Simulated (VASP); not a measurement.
Write the native input for VASP 6.6.1 that does the following.

- Task: single point
- Functional: LDA
- Potentials or basis: VASP PAW LDA potentials, release 64 (Hf_pv, Si)
- Cutoff: 500 eV
- k mesh: 10 × 10 × 10
- Occupations: fermi-dirac, width 0.15 eV
- Spin: no spin polarisation
- Dipole correction: no
- Further INCAR settings: ALGO = Normal; EDIFF = 1e-06; NBANDS = 14

The structure of HfSi lies in POSCAR:

```
HfSi
1.0
    0.0000000000      2.9628000000      2.9628000000
    2.9628000000      0.0000000000      2.9628000000
    2.9628000000      2.9628000000      0.0000000000
Hf Si
1 1
Direct
    0.0000000000      0.0000000000      0.0000000000
    0.2500000000      0.2500000000      0.2500000000
```

One way to write it, as run:

INCAR

```
SYSTEM = HfSi
PREC = Accurate
ENCUT = 500
EDIFF = 1E-6
ISMEAR = -1
SIGMA = 0.15
LREAL = .FALSE.
LASPH = .TRUE.
NELM = 120
ALGO = Normal
ISIF = 2
LWAVE = .FALSE.
LCHARG = .FALSE.
NBANDS = 14
GGA_COMPAT = .FALSE.
```

KPOINTS

```
Automatic mesh
0
G
  10 10 10
  0 0 0
```

Potentials or basis: VASP PAW LDA potentials, release 64 (Hf_pv, Si).

Command:

```console
$ cat potpaw_LDA.64/Hf_pv/POTCAR potpaw_LDA.64/Si/POTCAR > POTCAR
$ mpirun -np 1 vasp_std > vasp.out
```

It gave:

```yaml
Pressure: 0.1 GPa
Band_gap_on_the_k_mesh: zero (bands 7 and 8 overlap by 0.08 eV)
```

Caveat: spin-orbit coupling is left out, which moves the levels of the heavy elements.

Wall time 20 s on 1 thread of Intel(R) Xeon(R) Processor (Emerald Rapids), with other jobs on the host, peak memory 0.17 GiB.
